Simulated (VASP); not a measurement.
A run of VASP 6.6.1 is set up as follows.

INCAR

```
PREC = Accurate
ENCUT = 500
EDIFF = 1E-7
ISMEAR = 0
SIGMA = 0.15
LREAL = False
LASPH = True
NELM = 120
ALGO = Normal
ISIF = 3
LWAVE = False
LCHARG = False
GGA = PE
IBRION = 2
NSW = 36
EDIFFG = -0.08
GGA_COMPAT = False
NELMIN = 4
```

File KPOINTS:

```
regular mesh
0
Gamma
  3 3 2
```

POSCAR

```
ZrH4
1.0
    4.1482348000      0.0000000000      0.0000000000
   -2.0741174000      3.5924767200      0.0000000000
    0.0000000000      0.0000000000      7.0315982200
Zr H
2 8
Direct
    0.0000000000      0.0000000000      0.0000000000
    0.0000000000      0.0000000000      0.5000000000
    0.5000000000      0.0000000000      0.0000000000
    0.0000000000      0.5000000000      0.0000000000
    0.5000000000      0.5000000000      0.0000000000
    0.5000000000      0.0000000000      0.5000000000
    0.0000000000      0.5000000000      0.5000000000
    0.5000000000      0.5000000000      0.5000000000
    0.0000000000      0.0000000000      0.7759286800
    0.0000000000      0.0000000000      0.2240713200
```

Potentials or basis: VASP PAW PBE potentials, release 64 (Zr_sv, H).

The run is started by

```sh
$ cat potpaw_PBE.64/Zr_sv/POTCAR potpaw_PBE.64/H/POTCAR > POTCAR
$ mpirun -np 1 vasp_std > vasp.out
```

Problem. Predict the relaxed cell.

Solution. a = 4.016 Å, b = 4.016 Å, c = 8.072 Å, α = 90.00°, β = 90.00°, γ = 120.00°.

Problem. What does it give for the band gap on the k mesh?

Solution. 0.59 eV.

Problem. Predict the space group after relaxing (to 0.1 Å).

Solution. P6/mmm (No. 191).

Stress tensor (GPa, compression positive):
```
 0.10  0.00  0.00
 0.00  0.10  0.00
 0.00  0.00 -0.23
```

Caveat: the k points lie up to 0.60 Å⁻¹ apart in the final cell. A k mesh can miss the band edges.

The PBE cell relaxation behind this (10 atoms in its input) took 2 min of wall time on one MPI rank of Intel Xeon (Emerald Rapids). The host was shared, so the time is rough.
